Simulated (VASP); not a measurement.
# WS2 (P6_3/mmc) in VASP: notebook, part 2 of 2

VASP 6.6.1. The steps go on from the part before.

### 4 Relaxation of cell and atoms, PBE

This run uses another cell than the first one, of 20.61 Å³/atom, 1.129 times its volume.

File INCAR:

```
SYSTEM = WS2
ALGO = Normal
EDIFF = 1E-7
EDIFFG = -0.01
ENCUT = 600
GGA = PE
IBRION = 2
ISIF = 3
ISMEAR = 0
LASPH = .True.
LCHARG = .False.
LREAL = .False.
LWAVE = .False.
NELM = 100
NSW = 100
PREC = Accurate
SIGMA = 0.02
```

File KPOINTS:

```
k-points
0
Gamma
  12 12 2
  0 0 0
```

File POSCAR:

```
WS2
1.0
    3.1882172883      0.0000000000      0.0000000000
   -1.5941086441      2.7610771644      0.0000000000
    0.0000000000      0.0000000000     14.0443161817
W S
2 4
Direct
    0.3333333333      0.6666666667      0.2500000000
    0.6666666667      0.3333333333      0.7500000000
    0.3333333333      0.6666666667      0.6381428065
    0.6666666667      0.3333333333      0.1381428065
    0.3333333333      0.6666666667      0.8618571935
    0.6666666667      0.3333333333      0.3618571935
```

Potentials or basis: VASP PAW PBE potentials, release 64 (W_sv, S).

Command:

```console
cat potpaw_PBE.64/W_sv/POTCAR potpaw_PBE.64/S/POTCAR > POTCAR
mpirun -np 1 vasp_std > vasp.out
```

OUTCAR:

```text
SYSTEM = WS2
   EDIFF = 1E-7
   EDIFFG = -0.01
   ENCUT = 600
   GGA = PE
   IBRION = 2
   ISIF = 3
   ISMEAR = 0
   LASPH = .True.
   LREAL = .False.
   NELM = 100
   NSW = 100
   PREC = Accurate

 ion  position               nearest neighbor table
   1  0.333  0.667  0.250-   4 2.42   6 2.42   4 2.42   6 2.42   4 2.42   6 2.42
   2  0.667  0.333  0.750-   3 2.42   5 2.42   3 2.42   5 2.42   3 2.42   5 2.42
   3  0.333  0.667  0.638-   2 2.42   2 2.42   2 2.42
   4  0.667  0.333  0.138-   1 2.42   1 2.42   1 2.42
   5  0.333  0.667  0.862-   2 2.42   2 2.42   2 2.42
   6  0.667  0.333  0.362-   1 2.42   1 2.42   1 2.42

  LATTYP: Found a hexagonal cell.
 ALAT       =     3.1882172883
 C/A-ratio  =     4.4050686988

  Lattice vectors:

 A1 = (   3.1882172883,   0.0000000000,   0.0000000000)
 A2 = (  -1.5941086441,   2.7610771644,   0.0000000000)
 A3 = (   0.0000000000,   0.0000000000,  14.0443161817)

Analysis of symmetry for initial positions (statically):
=====================================================================
 Subroutine PRICEL returns:
 Original cell was already a primitive cell.

 Routine SETGRP: Setting up the symmetry group for a
 hexagonal supercell.

 Subroutine GETGRP returns: Found 24 space group operations
 (whereof 12 operations were pure point group operations)
 out of a pool of 24 trial point group operations.

The static configuration has the point symmetry D_3d.
 The point group associated with its full space group is D_6h.

Analysis of symmetry for dynamics (positions and initial velocities):
=====================================================================
 Subroutine PRICEL returns:
 Original cell was already a primitive cell.

 Routine SETGRP: Setting up the symmetry group for a
 hexagonal supercell.

 Subroutine GETGRP returns: Found 24 space group operations
 (whereof 12 operations were pure point group operations)
 out of a pool of 24 trial point group operations.

The dynamic configuration has the point symmetry D_3d.
 The point group associated with its full space group is D_6h.

 Subroutine INISYM returns: Found 24 space group operations
 (whereof 12 operations are pure point group operations),
 and found     1 'primitive' translations

----------------------------------------------------------------------------------------

                                     Primitive cell

  volume of cell :     123.6309

  direct lattice vectors                    reciprocal lattice vectors
     3.188217288  0.000000000  0.000000000     0.313654908  0.181088746  0.000000000
    -1.594108644  2.761077164  0.000000000     0.000000000  0.362177491  0.000000000
     0.000000000  0.000000000 14.044316182     0.000000000  0.000000000  0.071203182

  length of vectors
     3.188217288  3.188217288 14.044316182     0.362177491  0.362177491  0.071203182

  position of ions in fractional coordinates (direct lattice)
     0.333333333  0.666666667  0.250000000
     0.666666667  0.333333333  0.750000000
     0.333333333  0.666666667  0.638142806
     0.666666667  0.333333333  0.138142806
     0.333333333  0.666666667  0.861857194
     0.666666667  0.333333333  0.361857194
[... 67 lines left out ...]
   dimension x,y,z NGXF=    56 NGYF=   56 NGZF=  224
   ions per type =               2   4
   NGX,Y,Z   is equivalent  to a cutoff of  14.60, 14.60, 13.26 a.u.
   NGXF,Y,Z  is equivalent  to a cutoff of  29.20, 29.20, 26.52 a.u.
 SYSTEM =  WS2
   PREC   = accura    normal or accurate (medium, high low for compatibility)
   ISTART =      0    job   : 0-new  1-cont  2-samecut
   ICHARG =      2    charge: 1-file 2-atom 10-const
   ISPIN  =      1    spin polarized calculation?
   LNONCOLLINEAR =      F non collinear calculations
   LSORBIT =      F    spin-orbit coupling
   LASPH  =      T    aspherical Exc in radial PAW
   ENCUT  =  600.0 eV  44.10 Ry    6.64 a.u.   6.37  6.37 28.05*2*pi/ulx,y,z
   NELM   =    100;   NELMIN=  2; NELMDL= -5     # of ELM steps
   EDIFF  = 0.1E-06   stopping-criterion for ELM
   LREAL  =      F    real-space projection
   EDIFFG = -.1E-01   stopping-criterion for IOM
   NSW    =    100    number of steps for IOM
   IBRION =      2    ionic relax: 0-MD 1-quasi-New 2-CG
   NFREE  =      1    steps in history (QN), initial steepest desc. (CG)
   ISIF   =      3    stress and relaxation
   ISYM   =      2    0-nonsym 1-usesym 2-fastsym
   POTIM  = 0.5000    time-step for ionic-motion
   TEBEG  =    0.0;   TEEND  =   0.0 temperature during run
   PSTRESS=    0.0 pullay stress
   NELECT =      52.0000    total number of electrons
   NUPDOWN=      -1.0000    fix difference up-down
   EMIN   =  10.00;   EMAX   =-10.00  energy-range for DOS
   EFERMI =   0.00;   METHOD = LEGACY
   ISMEAR =     0;   SIGMA  =   0.02  broadening in eV -4-tet -1-fermi 0-gaus
   EFERMI_NEDOS =   21; number of points for ismear=-14 and -15
   IALGO  =     38    algorithm
   IMIX   =      4    mixing-type and parameters
     AMIX     =   0.40;   BMIX     =  1.00
     AMIX_MAG =   1.60;   BMIX_MAG =  1.00
  volume/ion in A,a.u.               =      20.61       139.05
  Fermi-wavevector in a.u.,A,eV,Ry     =   1.226592  2.317923 20.470358  1.504529
  Thomas-Fermi vector in A             =   2.361587
   LORBIT       =      0    0 simple, 1 ext, 2 COOP (PROOUT), +10 PAW based schemes
   GGA     = PE    functional components
   LHFCALC =     F    Hartree Fock is set to
   AEXX    =    0.0000 exact exchange contribution
   IVDW    =     0    specifies the selected vdW correction
   LEPSILON=     F    determine dielectric tensor
   LRPA    =     F    only Hartree local field effects (RPA)
 conjugate gradient relaxation of ions
 non-spin polarized calculation
 Gauss-broadening in eV      SIGMA  =   0.02
  energy-cutoff  :      600.00
  volume of cell :      123.63
 maximum number of plane-waves:      4157
 NGX is ok and might be reduce to    28
   NGX = 13   NGY = 13   NGZ = 57

--------------------------------------- Ionic step        1  -------------------------------------------

 number of electron      51.9999996 magnetization

 Free energy of the ion-electron system (eV)
  ---------------------------------------------------
  ext. energy  EPLUGINS =         0.00000000
  ---------------------------------------------------
  free energy    TOTEN  =       -47.36252821 eV

  energy without entropy =      -47.36252821  energy(sigma->0) =      -47.36252821

------------------------ aborting loop because EDIFF is reached ----------------------------------------

  FORCE on cell =-STRESS in cart. coord.  units (eV):
  Direction    XX          YY          ZZ          XY          YZ          ZX
  --------------------------------------------------------------------------------------
  -------------------------------------------------------------------------------------
  Total       -0.0047569     -0.0047569      0.0845317     -0.0000000      0.0000000      0.0000000
  in kB       -0.0616461     -0.0616461      1.0954764     -0.0000000      0.0000000      0.0000000
  external PRESSURE =       0.3240614 kB  Pullay stress =       0.0000000 kB
[... 101 lines left out ...]
  FREE ENERGIE OF THE ION-ELECTRON SYSTEM (eV)
  ---------------------------------------------------
  free  energy   TOTEN  =       -47.3625677387 eV

  energy  without entropy=      -47.3625677387  energy(sigma->0) =      -47.36256774

[... ionic steps 4 to 17 ...]

--------------------------------------- Ionic step       18  -------------------------------------------

 number of electron      52.0000002 magnetization

------------------------ aborting loop because EDIFF is reached ----------------------------------------
[... 75 lines left out ...]
--------------------------------------- Ionic step       20  -------------------------------------------

 number of electron      52.0000002 magnetization

 Free energy of the ion-electron system (eV)
  ---------------------------------------------------
  ext. energy  EPLUGINS =         0.00000000
  ---------------------------------------------------
  free energy    TOTEN  =       -47.36456250 eV

  energy without entropy =      -47.36456250  energy(sigma->0) =      -47.36456250

 E-fermi :   5.1006     XC(G=0):  -9.6556

 val. band max:        4.9506302380   @ k =   0.0000   0.0000   0.0000
 cond. band min:       6.5459992908   @ k =   0.3333   0.3333   0.0000
 fundamental gap:      1.5953690528
 Fermi energy:         5.1005595754

 k-point     1 :       0.0000    0.0000    0.0000
  band No.  band energies     occupation
      1     -69.3050      2.00000
      2     -69.3050      2.00000
      3     -33.5323      2.00000
      4     -33.5323      2.00000
      5     -33.3894      2.00000
      6     -33.3894      2.00000
[... 805 lines left out ...]
     30       7.3117      0.00000
     31       8.3954      0.00000

 [... further k-points ...]
[... 5 lines left out ...]
  --------------------------------------------------------------------------------------
  -------------------------------------------------------------------------------------
  Total       -0.0559885     -0.0559885      0.0154915     -0.0000000      0.0000000     -0.0000000
  in kB       -0.7008602     -0.7008602      0.1939210     -0.0000000      0.0000000     -0.0000000
  external PRESSURE =      -0.4025998 kB  Pullay stress =       0.0000000 kB
[... 21 lines left out ...]
  FREE ENERGIE OF THE ION-ELECTRON SYSTEM (eV)
  ---------------------------------------------------
  free  energy   TOTEN  =       -47.3645624996 eV

  energy  without entropy=      -47.3645624996  energy(sigma->0) =      -47.36456250

 reached required accuracy - stopping structural energy minimisation
```

Run time: 50 min. Hardware: 1 thread of Oxide Virtual Turin-like, shared host; peak memory 0.35 GiB.

What came out:

```
Free energy                            : -47.3646 eV
Relaxed volume                         : 21.33 Å³/atom
Relaxed cell                           : a = 3.189 Å, b = 3.189 Å, c = 14.534 Å, α = 90.00°, β = 90.00°, γ = 120.00°
Space group after relaxing (to 0.05 Å) : P6_3/mmc (No. 194)
Energy gained by relaxing              : 0.3 meV/atom
Ionic steps                            : 20
Pressure after relaxing                : 0.0 GPa
Band gap on the k mesh                 : 1.60 eV, indirect (least direct gap 1.79 eV)
```

Stress tensor (GPa, compression positive):
```
-0.07  0.00  0.00
 0.00 -0.07  0.00
 0.00  0.00  0.02
```

The path:
```csv
step,energy change (eV),largest force (eV/Å),pressure (GPa),volume (Å³)
1,0.0000,0.0051,0.03,123.63
2,0.0000,0.0203,-0.03,123.71
3,0.0000,0.0261,-0.06,123.73
4,-0.0001,0.0261,-0.05,123.74
5,-0.0001,0.0262,-0.03,123.77
6,-0.0002,0.0263,0.01,123.82
7,-0.0002,0.0263,0.10,123.92
8,-0.0002,0.0253,0.10,123.96
9,-0.0003,0.0222,0.11,124.06
10,-0.0005,0.0159,0.13,124.27
11,-0.0009,0.0027,0.17,124.69
12,-0.0013,0.0249,0.25,125.52
13,-0.0012,0.0859,0.45,127.20
14,-0.0014,0.0589,0.36,126.42
15,-0.0015,0.0545,0.33,126.55
16,-0.0017,0.0416,0.22,126.92
17,-0.0020,0.0164,0.02,127.67
18,-0.0020,0.0077,-0.05,127.92
19,-0.0020,0.0060,-0.05,127.94
20,-0.0020,0.0004,-0.04,127.99
```

Final structure:
```yaml
crystal:
  lattice:
    - [3.18881, 0.00000, 0.00000]
    - [-1.59440, 2.76159, 0.00000]
    - [0.00000, 0.00000, 14.53421]
  atoms:
    - { symbol: W, position: [0.33333, 0.66667, 0.25000] }
    - { symbol: W, position: [0.66667, 0.33333, 0.75000] }
    - { symbol: S, position: [0.33333, 0.66667, 0.64193] }
    - { symbol: S, position: [0.66667, 0.33333, 0.14193] }
    - { symbol: S, position: [0.33333, 0.66667, 0.85807] }
    - { symbol: S, position: [0.66667, 0.33333, 0.35807] }
```

Levels at points of the mesh, in eV from the valence-band top:
| k point | band 24 | band 25 | band 26 | band 27 | band 28 | band 29 |
| --- | --- | --- | --- | --- | --- | --- |
| (0.00, 0.00, 0.00) | -1.83 | -0.48 | 0.00 | 2.65 | 2.65 | 2.66 |
| (0.50, 0.00, 0.00) | -1.48 | -1.15 | -1.13 | 2.61 | 2.62 | 3.03 |
| (0.00, 0.00, 0.50) | -1.83 | -0.20 | -0.20 | 2.65 | 2.65 | 2.65 |
| (0.50, 0.00, 0.50) | -1.49 | -1.14 | -1.14 | 2.62 | 2.62 | 3.06 |

Caveat: spin-orbit coupling is left out, which moves the levels of the heavy elements; this functional lacks dispersion, which binds the layers, so the pressure and a relaxed spacing across them are unreliable. Zero-point motion and thermal expansion aren't in these numbers.

### 5 Summary

| task | cell | k mesh | cutoff (eV) | smearing | gap on the mesh (eV) | pressure (GPa) |
| --- | --- | --- | --- | --- | --- | --- |
| single point | a = 3.180, b = 3.180, c = 12.500 Å, angles 90.0, 90.0, 120.0°, 6 atoms | 6 × 6 × 2 | 520 | gaussian 0.1 eV | 1.01 | -3.7 |
| single point | a = 3.188, b = 3.188, c = 14.044 Å, angles 90.0, 90.0, 120.0°, 6 atoms | 6 × 6 × 2 | 520 | gaussian 0.1 eV | 1.53 | 0.0 |
| relaxation of cell and atoms | relaxed from a = 3.188, b = 3.188, c = 14.044 Å, angles 90.0, 90.0, 120.0°, 6 atoms | 12 × 12 × 2 | 600 | gaussian 0.02 eV | 1.60 | 0.0 |

Alike in all rows: level PBE; potentials or basis VASP PAW PBE potentials, release 64 (W_sv, S); no spin polarisation.

Caveats: spin-orbit coupling is left out, which moves the levels of the heavy elements; this functional lacks dispersion, which binds the layers, so the pressure and a relaxed spacing across them are unreliable; forces of over 1 eV/Å act on the atoms, so gaps and moduli don't describe the material at rest (some runs).

Absolute energies hang on the potentials; compare differences alone.
